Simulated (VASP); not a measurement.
Set up this calculation in VASP 6.6.1, as the native input.

| Property | Result |
| --- | --- |
| Task | single point |
| Functional | PBE |
| Potentials or basis | VASP PAW PBE potentials, release 64 (Mg, Zr_sv, N) |
| Cutoff | 600 eV |
| k mesh | 4 × 4 × 2 |
| Occupations | gaussian, width 0.15 eV |
| Spin | no spin polarisation |
| Dipole correction | no |
| Further INCAR settings | ALGO = Normal; EDIFF = 1e-06; NBANDS = 26 |

The structure of Mg3ZrN3 lies in POSCAR:

```
Mg3ZrN3
1.0
    3.1471924959      0.0000000000      0.0000000000
    0.0000000000      3.1475085516      0.0000000000
    0.0000000000      0.0000000000      8.9610164254
Mg Zr N
3 1 3
Direct
    0.0000000000      0.0000000000      0.0000000000
    0.5000000000      0.5000000000      0.2331188128
    0.5000000000      0.5000000000      0.7668811872
    0.0000000000      0.0000000000      0.5000000000
    0.5000000000      0.5000000000      0.0000000000
    0.0000000000      0.0000000000      0.2692194591
    0.0000000000      0.0000000000      0.7307805409
```

The cell was generated, and may not be a known phase.

One way to write it, as run:

INCAR

```
SYSTEM = Mg3ZrN3
ALGO = Normal ; EDIFF = 1E-6
ENCUT = 600 ; GGA = PE
GGA_COMPAT = .FALSE. ; ISIF = 2
ISMEAR = 0 ; LASPH = .TRUE.
LCHARG = .TRUE. ; LELF = .TRUE.
LREAL = .FALSE. ; LVHAR = .TRUE.
LWAVE = .FALSE. ; NBANDS = 26
NELM = 120 ; PREC = Accurate
SIGMA = 0.15
```

KPOINTS

```
k-points
0
G
  4 4 2
  0 0 0
```

Potentials or basis: VASP PAW PBE potentials, release 64 (Mg, Zr_sv, N).

Run with:

```bash
$ cat potpaw_PBE.64/Mg/POTCAR potpaw_PBE.64/Zr_sv/POTCAR potpaw_PBE.64/N/POTCAR > POTCAR
$ mpirun -np 1 vasp_std > vasp.out
```

Results of the run:

```
Pressure               : -0.2 GPa
Largest force          : 0.045 eV/Å
Band gap on the k mesh : zero (an odd number of electrons rules out a gap without spin polarisation)
```

Caveat: the k points lie up to 0.50 Å⁻¹ apart, too coarse for converged energies and pressures of a metal; an odd number of electrons without spin polarisation forces a metal; a magnetic or distorted state may lie lower.

It took 83 s on 1 thread of Intel(R) Xeon(R) Processor (Emerald Rapids) (shared host), peak memory 0.25 GiB.
